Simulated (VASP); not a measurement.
# Ga (C2/m) in VASP: further runs

Ga is run at these levels: LDA; tasks: electric field gradients.

All numbers are computed with VASP 6.6.1; they aren't measurements. Logs are shortened: lines on timing, memory, paths and dates and some standing lists are left out, and cuts for length are marked.

**1. The cell of the first run**

It takes space group C2/m (No. 12, monoclinic). Conventional cell: a = 3.912 Å, b = 4.031 Å, c = 2.903 Å, α = 90.00°, β = 129.88°, γ = 90.00°. Ga (site symmetry 2/m) has 12 Ga at 2.81 to 3.03 Å within 3.7 Å.

**2. Electric field gradients, LDA (equal xy, yz and zx shear strains of -3 %)**

The input, INCAR:

```
SYSTEM = Ga
PREC = Accurate
ENCUT = 520
EDIFF = 1E-8
ISMEAR = -1
SIGMA = 0.05
LREAL = .FALSE.
LASPH = .TRUE.
NELM = 60
ALGO = Normal
ISIF = 2
LWAVE = .FALSE.
LCHARG = .FALSE.
GGA = CA
LEFG = .TRUE.
NBANDS = 12
```

The input, KPOINTS:

```
regular mesh
0
G
  14 14 16
  0 0 0
```

The input, POSCAR:

```
Ga
1.0
   -1.4584950000      1.3916250000      2.2290000000
    1.3916250000     -1.4584950000      2.2290000000
    1.4163750000      1.4163750000     -2.2711200000
Ga
1
Direct
    0.0000000000      0.0000000000      0.0000000000
```

Potentials or basis: VASP PAW LDA potentials, release 64 (Ga_d).

The run is started by

```sh
$ cat potpaw_LDA.64/Ga_d/POTCAR > POTCAR
$ mpirun -np 1 vasp_std > vasp.out
```

OUTCAR:

```text
SYSTEM = Ga
   PREC = Accurate
   ENCUT = 520
   EDIFF = 1E-8
   ISMEAR = -1
   LREAL = .FALSE.
   LASPH = .TRUE.
   NELM = 60
   ISIF = 2
   GGA = CA

 ion  position               nearest neighbor table
   1  0.000  0.000  0.000-

  Warning from LATTYP: Got some problem with cell dimensions!
  Tried to take original basis but could not verify dimensions!
  LATTYP: Found a base centered monoclinic cell.
 ALAT       =     3.9124520095
 B/A-ratio  =     1.0302179678
 C/A-ratio  =     0.7418738191
 COS(beta)  =    -0.6411473764

  Lattice vectors:

 A1 = (  -2.8080000000,   0.0421200000,   0.0421200000)
 A2 = (   0.0421200000,  -2.8080000000,   0.0421200000)
 A3 = (   1.3495050000,   1.3495050000,   2.1868800000)

Analysis of symmetry for initial positions (statically):
=====================================================================
 Subroutine PRICEL returns:
 Original cell was already a primitive cell.

 Routine SETGRP: Setting up the symmetry group for a
 base centered monoclinic supercell.

 Subroutine GETGRP returns: Found  4 space group operations
 (whereof  4 operations were pure point group operations)
 out of a pool of  4 trial point group operations.

The static configuration has the point symmetry C_2h.

Analysis of symmetry for dynamics (positions and initial velocities):
=====================================================================
 Subroutine PRICEL returns:
 Original cell was already a primitive cell.

 Routine SETGRP: Setting up the symmetry group for a
 base centered monoclinic supercell.

 Subroutine GETGRP returns: Found  4 space group operations
 (whereof  4 operations were pure point group operations)
 out of a pool of  4 trial point group operations.

The dynamic configuration has the point symmetry C_2h.

 Subroutine INISYM returns: Found  4 space group operations
 (whereof  4 operations are pure point group operations),
 and found     1 'primitive' translations

----------------------------------------------------------------------------------------

                                     Primitive cell

  volume of cell :      17.5634

  direct lattice vectors                    reciprocal lattice vectors
    -1.458495000  1.391625000  2.229000000     0.008843246  0.359705666  0.229844070
     1.391625000 -1.458495000  2.229000000     0.359705666  0.008843246  0.229844070
     1.416375000  1.416375000 -2.271120000     0.361713835  0.361713835  0.010851415

  length of vectors
     3.005373322  3.005373322  3.028237497     0.426959794  0.426959794  0.511655695

  position of ions in fractional coordinates (direct lattice)
     0.000000000  0.000000000  0.000000000

  ion indices of the primitive-cell ions
   primitive index   ion index
                 1           1

----------------------------------------------------------------------------------------

 KPOINTS: regular mesh

Automatic generation of k-mesh.
 Grid dimensions read from file:
 generate k-points for:   14   14   16

 Generating k-lattice:

  Cartesian coordinates                     Fractional coordinates (reciprocal lattice)
     0.000631660  0.025693262  0.016417434     0.071428571 -0.000000000  0.000000000
     0.025693262  0.000631660  0.016417434    -0.000000000  0.071428571  0.000000000
     0.022607115  0.022607115  0.000678213     0.000000000  0.000000000  0.062500000

  Length of vectors
     0.030497128  0.030497128  0.031978481

  Shift w.r.t. Gamma in fractional coordinates (k-lattice)
     0.000000000  0.000000000  0.000000000

 Subroutine IBZKPT returns following result:
 ===========================================

 Found    849 irreducible k-points:

 Following reciprocal coordinates:
            Coordinates               Weight
  0.000000  0.000000  0.000000      1.000000
  0.071429  0.000000 -0.000000      4.000000
  0.142857  0.000000 -0.000000      4.000000
  0.214286  0.000000  0.000000      4.000000
  0.285714  0.000000  0.000000      4.000000
  0.357143  0.000000 -0.000000      4.000000
[... 16 lines left out ...]
  0.214286  0.142857  0.000000      4.000000
  0.285714  0.142857  0.000000      4.000000
 [... further k-points ...]
   k-points           NKPTS =    849   k-points in BZ     NKDIM =    849   number of bands    NBANDS=     12
   number of dos      NEDOS =    301   number of ions     NIONS =      1
   total plane-waves  NPLWV =  13824
   dimension x,y,z NGX =    24 NGY =   24 NGZ =   24
   dimension x,y,z NGXF=    48 NGYF=   48 NGZF=   48
   ions per type =               1
   NGX,Y,Z   is equivalent  to a cutoff of  13.28, 13.28, 13.18 a.u.
   NGXF,Y,Z  is equivalent  to a cutoff of  26.55, 26.55, 26.35 a.u.
 SYSTEM =  Ga
   PREC   = accura    normal or accurate (medium, high low for compatibility)
   ISTART =      0    job   : 0-new  1-cont  2-samecut
   ICHARG =      2    charge: 1-file 2-atom 10-const
   ISPIN  =      1    spin polarized calculation?
   LNONCOLLINEAR =      F non collinear calculations
   LSORBIT =      F    spin-orbit coupling
   LASPH  =      T    aspherical Exc in radial PAW
   ENCUT  =  520.0 eV  38.22 Ry    6.18 a.u.   5.59  5.59  5.63*2*pi/ulx,y,z
   NELM   =     60;   NELMIN=  2; NELMDL= -5     # of ELM steps
   EDIFF  = 0.1E-07   stopping-criterion for ELM
   LREAL  =      F    real-space projection
   EDIFFG = 0.1E-06   stopping-criterion for IOM
   NSW    =      0    number of steps for IOM
   IBRION =     -1    ionic relax: 0-MD 1-quasi-New 2-CG
   NFREE  =      0    steps in history (QN), initial steepest desc. (CG)
   ISIF   =      2    stress and relaxation
   ISYM   =      2    0-nonsym 1-usesym 2-fastsym
   POTIM  = 0.5000    time-step for ionic-motion
   TEBEG  =    0.0;   TEEND  =   0.0 temperature during run
   PSTRESS=    0.0 pullay stress
   NELECT =      13.0000    total number of electrons
   NUPDOWN=      -1.0000    fix difference up-down
   EMIN   =  10.00;   EMAX   =-10.00  energy-range for DOS
   EFERMI =   0.00;   METHOD = LEGACY
   ISMEAR =    -1;   SIGMA  =   0.05  broadening in eV -4-tet -1-fermi 0-gaus
   EFERMI_NEDOS =   21; number of points for ismear=-14 and -15
   IALGO  =     38    algorithm
   IMIX   =      4    mixing-type and parameters
     AMIX     =   0.40;   BMIX     =  1.00
     AMIX_MAG =   1.60;   BMIX_MAG =  1.00
  volume/ion in A,a.u.               =      17.56       118.52
  Fermi-wavevector in a.u.,A,eV,Ry     =   1.480880  2.798458 29.837659  2.193006
  Thomas-Fermi vector in A             =   2.594860
   LORBIT       =      0    0 simple, 1 ext, 2 COOP (PROOUT), +10 PAW based schemes
   GGA     = CA    functional components
   LHFCALC =     F    Hartree Fock is set to
   AEXX    =    0.0000 exact exchange contribution
   IVDW    =     0    specifies the selected vdW correction
   LEPSILON=     F    determine dielectric tensor
   LRPA    =     F    only Hartree local field effects (RPA)
 non-spin polarized calculation
  energy-cutoff  :      520.00
  volume of cell :       17.56
 maximum number of plane-waves:       484
   NGX = 11   NGY = 11   NGZ = 11

 number of electron      13.0000004 magnetization

 Free energy of the ion-electron system (eV)
  ---------------------------------------------------
  ext. energy  EPLUGINS =         0.00000000
  ---------------------------------------------------
  free energy    TOTEN  =        -3.56192244 eV

  energy without entropy =       -3.55881607  energy(sigma->0) =       -3.56036926

 E-fermi :   5.9974     XC(G=0): -11.6967

 val. band max:        5.9927026277   @ k =   0.3571   0.3571   0.2500
 cond. band min:       6.0132754419   @ k =   0.2143   0.2143   0.2500
 fundamental gap:      0.0205728142
 Fermi energy:         5.9974103031

 k-point     1 :       0.0000    0.0000    0.0000
  band No.  band energies     occupation
      1      -9.1636      2.00000
      2      -9.0524      2.00000
      3      -9.0118      2.00000
      4      -8.9978      2.00000
      5      -8.8644      2.00000
      6      -5.6223      2.00000
      7      18.2555      0.00000
      8      18.7922      0.00000
      9      19.4453      0.00000
     10      22.0967      0.00000
     11      22.7320      0.00000
     12      22.9571      0.00000

 k-point     2 :       0.0714    0.0000   -0.0000
  band No.  band energies     occupation
      1      -9.1554      2.00000
      2      -9.0453      2.00000
      3      -9.0121      2.00000
      4      -8.9980      2.00000
      5      -8.8686      2.00000
      6      -5.4799      2.00000
      7      17.6439      0.00000
      8      17.9532      0.00000
      9      18.7059      0.00000
     10      21.5065      0.00000
     11      22.6013      0.00000
     12      23.5833      0.00000
[... 316 lines left out ...]
 k-point    24 :       0.2857    0.1429    0.0000
  band No.  band energies     occupation
      1      -9.1062      2.00000
      2      -9.0796      2.00000
      3      -8.9908      2.00000
      4      -8.9148      2.00000
      5      -8.8556      2.00000
      6      -1.9583      2.00000
      7       7.5415      0.00000
      8      12.5023      0.00000
      9      14.9052      0.00000
     10      20.1547      0.00000
     11      21.1535      0.00000
     12      24.2229      0.00000

 [... further k-points ...]
[... 5 lines left out ...]
  --------------------------------------------------------------------------------------
  -------------------------------------------------------------------------------------
  Total       -0.1403560     -0.1403560     -0.1956935      0.0242085      0.0054755      0.0054755
  in kB      -12.8036393    -12.8036393    -17.8516709      2.2083598      0.4994884      0.4994897
  external PRESSURE =     -14.4863165 kB  Pullay stress =       0.0000000 kB

 VOLUME and BASIS-vectors are now :
 -----------------------------------------------------------------------------
  energy-cutoff  :      520.00
  volume of cell :       17.56
      direct lattice vectors                 reciprocal lattice vectors
    -1.458495000  1.391625000  2.229000000     0.008843246  0.359705666  0.229844070
     1.391625000 -1.458495000  2.229000000     0.359705666  0.008843246  0.229844070
     1.416375000  1.416375000 -2.271120000     0.361713835  0.361713835  0.010851415

 POSITION                                       TOTAL-FORCE (eV/Angst)
 -----------------------------------------------------------------------------------
      0.00000      0.00000      0.00000         0.000000      0.000000      0.000000
 -----------------------------------------------------------------------------------
    total drift:                               -0.000000      0.000000      0.000000

  FREE ENERGIE OF THE ION-ELECTRON SYSTEM (eV)
  ---------------------------------------------------
  free  energy   TOTEN  =        -3.5619224435 eV

  energy  without entropy=       -3.5588160678  energy(sigma->0) =       -3.56036926

 Electric field gradients (V/A^2)
---------------------------------------------------------------------
 ion       V_xx      V_yy      V_zz      V_xy      V_xz      V_yz
---------------------------------------------------------------------
   1     -10.307   -10.307    20.614    -1.055    -4.175    -4.175
---------------------------------------------------------------------

 Electric field gradients after diagonalization (V/A^2)
 (convention: |V_zz| > |V_xx| > |V_yy|)
----------------------------------------------------------------------
 ion       V_xx      V_yy      V_zz     asymmetry (V_yy - V_xx)/ V_zz
----------------------------------------------------------------------
   1     -12.418    -9.252    21.670       0.146
----------------------------------------------------------------------

           NMR quadrupolar parameters

 Cq : quadrupolar parameter    Cq=e*Q*V_zz/h
 eta: asymmetry parameters     (V_yy - V_xx)/ V_zz
 Q  : nuclear electric quadrupole moment in mb (millibarn)
----------------------------------------------------------------------
 ion       Cq(MHz)       eta       Q (mb)
----------------------------------------------------------------------
   1       0.052       0.146       1.000
----------------------------------------------------------------------
```

It took 83 s on 1 thread of AMD EPYC 9R45 (Zen 5), shared host; peak memory 0.24 GiB.

What came out:

```
Free energy                             : -3.5619 eV
Pressure                                : -1.4 GPa
Band gap on the k mesh                  : zero (an odd number of electrons rules out a gap without spin polarisation)
Largest electric field gradient by atom : Ga +21.7 V/Å²
```

Stress tensor (GPa, compression positive):
```
-1.28  0.22  0.05
 0.22 -1.28  0.05
 0.05  0.05 -1.79
```

Electric field gradients, principal values (V/Å²):
```
atom   least   middle  greatest (by size)
1 Ga  -9.252  -12.418              21.670
```

Caveat: the cell differs from its parent crystal (equal xy, yz and zx shear strains of -3 %); without QUAD_EFG the Cq values of the log hold for a quadrupole moment of 1 mb, not for the nuclei.

[end of part 1 of 2]

The gap in the log of VASP goes by the Fermi energy; the results here count the filled bands.